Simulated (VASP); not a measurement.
# AlN (P6_3mc) in VASP: single point with LDA

Aim: the single point of AlN with LDA.

Everything below comes from runs of VASP 6.6.1. Logs are shortened: lines on timing, memory, paths and dates and some standing lists are left out, and cuts for length are marked.

### 1 The cell of the first run

The structure is hexagonal, space group P6_3mc (No. 186). The conventional cell has a = 3.089 Å, b = 3.089 Å, c = 4.943 Å, α = 90.00°, β = 90.00°, γ = 120.00°. Al (site symmetry 3m) has 4 N at 1.88 to 1.89 Å within 2.5 Å. Within 2.5 Å of N (site symmetry 3m) lie 4 Al at 1.88 to 1.89 Å.

### 2 Single point, LDA

File INCAR:

```
SYSTEM = AlN
PREC = Accurate
ENCUT = 600
EDIFF = 1E-6
ISMEAR = 0
SIGMA = 0.02
LREAL = .False.
LASPH = .True.
NELM = 120
ALGO = Normal
ISIF = 2
LWAVE = .False.
LCHARG = .False.
GGA = CA
NBANDS = 16
GGA_COMPAT = .False.
```

File KPOINTS:

```
regular mesh
0
Gamma
  9 9 6
  0 0 0
```

File POSCAR:

```
AlN
1.0
    3.0886284249      0.0000000000      0.0000000000
   -1.5443142124      2.6748306788      0.0000000000
    0.0000000000      0.0000000000      4.9431608967
Al N
2 2
Direct
    0.3333333333      0.6666666667     -0.0024903996
    0.6666666667      0.3333333333      0.4975096004
    0.3333333333      0.6666666667      0.3794903996
    0.6666666667      0.3333333333      0.8794903996
```

Potentials or basis: VASP PAW LDA potentials, release 64 (Al, N).

Command:

```sh
> cat potpaw_LDA.64/Al/POTCAR potpaw_LDA.64/N/POTCAR > POTCAR
> mpirun -np 1 vasp_std > vasp.out
```

OUTCAR:

```text
SYSTEM = AlN
   PREC = Accurate
   ENCUT = 600
   EDIFF = 1E-6
   ISMEAR = 0
   LREAL = .False.
   LASPH = .True.
   NELM = 120
   ISIF = 2
   GGA = CA

 ion  position               nearest neighbor table
   1  0.333  0.667  0.998-   4 1.88   4 1.88   4 1.88   3 1.89   2 3.05   2 3.05   2 3.05   2 3.05
                             2 3.05   2 3.05
   2  0.667  0.333  0.498-   3 1.88   3 1.88   3 1.88   4 1.89   1 3.05   1 3.05   1 3.05   1 3.05
                             1 3.05   1 3.05
   3  0.333  0.667  0.379-   2 1.88   2 1.88   2 1.88   1 1.89
   4  0.667  0.333  0.879-   1 1.88   1 1.88   1 1.88   2 1.89

  LATTYP: Found a hexagonal cell.
 ALAT       =     3.0886284249
 C/A-ratio  =     1.6004388410

  Lattice vectors:

 A1 = (   3.0886284249,   0.0000000000,   0.0000000000)
 A2 = (  -1.5443142124,   2.6748306788,   0.0000000000)
 A3 = (   0.0000000000,   0.0000000000,   4.9431608967)

Analysis of symmetry for initial positions (statically):
=====================================================================
 Subroutine PRICEL returns:
 Original cell was already a primitive cell.

 Routine SETGRP: Setting up the symmetry group for a
 hexagonal supercell.

 Subroutine GETGRP returns: Found 12 space group operations
 (whereof  6 operations were pure point group operations)
 out of a pool of 24 trial point group operations.

The static configuration has the point symmetry C_3v.
 The point group associated with its full space group is C_6v.

Analysis of symmetry for dynamics (positions and initial velocities):
=====================================================================
 Subroutine PRICEL returns:
 Original cell was already a primitive cell.

 Routine SETGRP: Setting up the symmetry group for a
 hexagonal supercell.

 Subroutine GETGRP returns: Found 12 space group operations
 (whereof  6 operations were pure point group operations)
 out of a pool of 24 trial point group operations.

The dynamic configuration has the point symmetry C_3v.
 The point group associated with its full space group is C_6v.

 Subroutine INISYM returns: Found 12 space group operations
 (whereof  6 operations are pure point group operations),
 and found     1 'primitive' translations

----------------------------------------------------------------------------------------

                                     Primitive cell

  volume of cell :      40.8382

  direct lattice vectors                    reciprocal lattice vectors
     3.088628425  0.000000000  0.000000000     0.323768308  0.186927720  0.000000000
    -1.544314212  2.674830679  0.000000000     0.000000000  0.373855440  0.000000000
     0.000000000  0.000000000  4.943160897     0.000000000  0.000000000  0.202299707

  length of vectors
     3.088628425  3.088628425  4.943160897     0.373855440  0.373855440  0.202299707

  position of ions in fractional coordinates (direct lattice)
     0.333333333  0.666666667  0.997509600
     0.666666667  0.333333333  0.497509600
     0.333333333  0.666666667  0.379490400
     0.666666667  0.333333333  0.879490400

  ion indices of the primitive-cell ions
   primitive index   ion index
                 1           1
                 2           2
                 3           3
                 4           4

----------------------------------------------------------------------------------------

 KPOINTS: regular mesh

Automatic generation of k-mesh.
 Grid dimensions read from file:
 generate k-points for:    9    9    6

 Generating k-lattice:

  Cartesian coordinates                     Fractional coordinates (reciprocal lattice)
     0.035974256  0.020769747  0.000000000     0.111111111  0.000000000  0.000000000
     0.000000000  0.041539493  0.000000000     0.000000000  0.111111111  0.000000000
     0.000000000  0.000000000  0.033716618     0.000000000  0.000000000  0.166666667

  Length of vectors
     0.041539493  0.041539493  0.033716618

  Shift w.r.t. Gamma in fractional coordinates (k-lattice)
     0.000000000  0.000000000  0.000000000

 Subroutine IBZKPT returns following result:
 ===========================================

 Found     48 irreducible k-points:

 Following reciprocal coordinates:
            Coordinates               Weight
  0.000000  0.000000  0.000000      1.000000
  0.111111 -0.000000  0.000000      6.000000
  0.222222 -0.000000  0.000000      6.000000
  0.333333  0.000000  0.000000      6.000000
  0.444444 -0.000000  0.000000      6.000000
  0.111111  0.111111  0.000000      6.000000
[... 16 lines left out ...]
  0.333333  0.222222  0.166667     24.000000
  0.333333  0.333333  0.166667      4.000000
 [... further k-points ...]
   k-points           NKPTS =     48   k-points in BZ     NKDIM =     48   number of bands    NBANDS=     16
   number of dos      NEDOS =    301   number of ions     NIONS =      4
   total plane-waves  NPLWV =  31360
   dimension x,y,z NGX =    28 NGY =   28 NGZ =   40
   dimension x,y,z NGXF=    56 NGYF=   56 NGZF=   80
   ions per type =               2   2
   NGX,Y,Z   is equivalent  to a cutoff of  15.07, 15.07, 13.45 a.u.
   NGXF,Y,Z  is equivalent  to a cutoff of  30.14, 30.14, 26.91 a.u.
 SYSTEM =  AlN
   PREC   = accura    normal or accurate (medium, high low for compatibility)
   ISTART =      0    job   : 0-new  1-cont  2-samecut
   ICHARG =      2    charge: 1-file 2-atom 10-const
   ISPIN  =      1    spin polarized calculation?
   LNONCOLLINEAR =      F non collinear calculations
   LSORBIT =      F    spin-orbit coupling
   LASPH  =      T    aspherical Exc in radial PAW
   ENCUT  =  600.0 eV  44.10 Ry    6.64 a.u.   6.17  6.17  9.87*2*pi/ulx,y,z
   NELM   =    120;   NELMIN=  2; NELMDL= -5     # of ELM steps
   EDIFF  = 0.1E-05   stopping-criterion for ELM
   LREAL  =      F    real-space projection
   EDIFFG = 0.1E-04   stopping-criterion for IOM
   NSW    =      0    number of steps for IOM
   IBRION =     -1    ionic relax: 0-MD 1-quasi-New 2-CG
   NFREE  =      0    steps in history (QN), initial steepest desc. (CG)
   ISIF   =      2    stress and relaxation
   ISYM   =      2    0-nonsym 1-usesym 2-fastsym
   POTIM  = 0.5000    time-step for ionic-motion
   TEBEG  =    0.0;   TEEND  =   0.0 temperature during run
   PSTRESS=    0.0 pullay stress
   NELECT =      16.0000    total number of electrons
   NUPDOWN=      -1.0000    fix difference up-down
   EMIN   =  10.00;   EMAX   =-10.00  energy-range for DOS
   EFERMI =   0.00;   METHOD = LEGACY
   ISMEAR =     0;   SIGMA  =   0.02  broadening in eV -4-tet -1-fermi 0-gaus
   EFERMI_NEDOS =   21; number of points for ismear=-14 and -15
   IALGO  =     38    algorithm
   IMIX   =      4    mixing-type and parameters
     AMIX     =   0.40;   BMIX     =  1.00
     AMIX_MAG =   1.60;   BMIX_MAG =  1.00
  volume/ion in A,a.u.               =      10.21        68.90
  Fermi-wavevector in a.u.,A,eV,Ry     =   1.197915  2.263731 19.524358  1.435000
  Thomas-Fermi vector in A             =   2.333817
   LORBIT       =      0    0 simple, 1 ext, 2 COOP (PROOUT), +10 PAW based schemes
   GGA     = CA    functional components
   LHFCALC =     F    Hartree Fock is set to
   AEXX    =    0.0000 exact exchange contribution
   IVDW    =     0    specifies the selected vdW correction
   LEPSILON=     F    determine dielectric tensor
   LRPA    =     F    only Hartree local field effects (RPA)
 non-spin polarized calculation
 Gauss-broadening in eV      SIGMA  =   0.02
  energy-cutoff  :      600.00
  volume of cell :       40.84
 maximum number of plane-waves:      1387
 NGX is ok and might be reduce to    28

 number of electron      16.0000000 magnetization

 Free energy of the ion-electron system (eV)
  ---------------------------------------------------
  ext. energy  EPLUGINS =         0.00000000
  ---------------------------------------------------
  free energy    TOTEN  =       -32.84224855 eV

  energy without entropy =      -32.84224855  energy(sigma->0) =      -32.84224855

 E-fermi :   6.2854     XC(G=0): -11.3437

 val. band max:        6.1155711274   @ k =   0.0000   0.0000   0.0000
 cond. band min:      10.5398126073   @ k =   0.0000   0.0000   0.0000
 fundamental gap:      4.4242414799
 Fermi energy:         6.2853984569

 k-point     1 :       0.0000    0.0000    0.0000
  band No.  band energies     occupation
      1      -9.0586      2.00000
      2      -6.7645      2.00000
      3      -0.0392      2.00000
      4       5.2255      2.00000
      5       5.2255      2.00000
      6       5.8871      2.00000
[... 8 lines left out ...]
     15      19.2399      0.00000
     16      19.2399      0.00000

 k-point     2 :       0.1111   -0.0000    0.0000
  band No.  band energies     occupation
      1      -8.8944      2.00000
      2      -6.6707      2.00000
      3       0.1516      2.00000
      4       4.5069      2.00000
      5       5.0214      2.00000
      6       5.2178      2.00000
[... 8 lines left out ...]
     15      19.0919      0.00000
     16      19.2467      0.00000

 k-point     3 :       0.2222   -0.0000    0.0000
  band No.  band energies     occupation
      1      -8.4266      2.00000
      2      -6.4348      2.00000
      3       0.7061      2.00000
      4       2.9748      2.00000
      5       3.9492      2.00000
      6       4.6039      2.00000
[... 8 lines left out ...]
     15      18.3037      0.00000
     16      19.0128      0.00000

 k-point     4 :       0.3333    0.0000    0.0000
  band No.  band energies     occupation
      1      -7.7466      2.00000
      2      -6.2056      2.00000
      3       1.5071      2.00000
      4       1.5583      2.00000
      5       2.7375      2.00000
      6       4.2171      2.00000
[... 8 lines left out ...]
     15      18.2447      0.00000
     16      20.5044      0.00000

 k-point     5 :       0.4444   -0.0000    0.0000
  band No.  band energies     occupation
      1      -7.0921      2.00000
      2      -6.1882      2.00000
      3       0.6433      2.00000
      4       1.9642      2.00000
      5       2.4772      2.00000
      6       3.9951      2.00000
[... 8 lines left out ...]
     15      18.8099      0.00000
     16      21.3250      0.00000

 k-point     6 :       0.1111    0.1111    0.0000
  band No.  band energies     occupation
      1      -8.5779      2.00000
      2      -6.5051      2.00000
      3       0.5246      2.00000
      4       3.6575      2.00000
      5       3.9025      2.00000
      6       4.9661      2.00000
[... 8 lines left out ...]
     15      18.5576      0.00000
     16      19.2592      0.00000
[... 267 lines left out ...]
 k-point    21 :       0.4444    0.1111    0.1667
  band No.  band energies     occupation
      1      -6.8316      2.00000
      2      -6.2462      2.00000
      3       0.5092      2.00000
      4       1.5738      2.00000
      5       2.9981      2.00000
      6       3.7440      2.00000
[... 8 lines left out ...]
     15      18.8200      0.00000
     16      21.1552      0.00000

 k-point    22 :       0.2222    0.2222    0.1667
  band No.  band energies     occupation
      1      -7.3115      2.00000
      2      -6.2212      2.00000
      3       1.4046      2.00000
      4       1.6655      2.00000
      5       2.9447      2.00000
      6       3.3888      2.00000
[... 8 lines left out ...]
     15      18.3767      0.00000
     16      21.0977      0.00000

 k-point    23 :       0.3333    0.2222    0.1667
  band No.  band energies     occupation
      1      -6.7486      2.00000
      2      -6.2116      2.00000
      3       0.9808      2.00000
      4       1.6959      2.00000
      5       2.5171      2.00000
      6       3.5594      2.00000
[... 8 lines left out ...]
     15      18.8826      0.00000
     16      20.9829      0.00000

 k-point    24 :       0.3333    0.3333    0.1667
  band No.  band energies     occupation
      1      -6.3776      2.00000
      2      -6.3776      2.00000
      3       1.2517      2.00000
      4       1.8519      2.00000
      5       1.8519      2.00000
      6       3.3279      2.00000
[... 8 lines left out ...]
     15      19.1444      0.00000
     16      21.2749      0.00000

 [... further k-points ...]

------------------------ aborting loop because EDIFF is reached ----------------------------------------

  FORCE on cell =-STRESS in cart. coord.  units (eV):
  Direction    XX          YY          ZZ          XY          YZ          ZX
  --------------------------------------------------------------------------------------
  -------------------------------------------------------------------------------------
  Total        0.1412856      0.1412856      0.1344131      0.0000000      0.0000000      0.0000000
  in kB        5.5429602      5.5429602      5.2733345      0.0000000      0.0000000      0.0000000
  external PRESSURE =       5.4530850 kB  Pullay stress =       0.0000000 kB

 VOLUME and BASIS-vectors are now :
 -----------------------------------------------------------------------------
  energy-cutoff  :      600.00
  volume of cell :       40.84
      direct lattice vectors                 reciprocal lattice vectors
     3.088628425  0.000000000  0.000000000     0.323768308  0.186927720  0.000000000
    -1.544314212  2.674830679  0.000000000     0.000000000  0.373855440  0.000000000
     0.000000000  0.000000000  4.943160897     0.000000000  0.000000000  0.202299707

 POSITION                                       TOTAL-FORCE (eV/Angst)
 -----------------------------------------------------------------------------------
     -0.00000      1.78322      4.93085        -0.000000      0.000000     -0.000507
      1.54431      0.89161      2.45927         0.000000     -0.000000     -0.000507
     -0.00000      1.78322      1.87588         0.000000     -0.000000      0.000507
      1.54431      0.89161      4.34746        -0.000000      0.000000      0.000507
 -----------------------------------------------------------------------------------
    total drift:                               -0.000000      0.000000     -0.000809

  FREE ENERGIE OF THE ION-ELECTRON SYSTEM (eV)
  ---------------------------------------------------
  free  energy   TOTEN  =       -32.8422485476 eV

  energy  without entropy=      -32.8422485476  energy(sigma->0) =      -32.84224855
```

Run time: 26 s. Hardware: 1 thread of Intel Xeon 8481C, shared host; peak memory 0.17 GiB.

What came out:

```yaml
Free_energy: -32.8422 eV
Pressure: 0.5 GPa
Band_gap_on_the_k_mesh: 4.42 eV
```

A k mesh can miss the band edges.
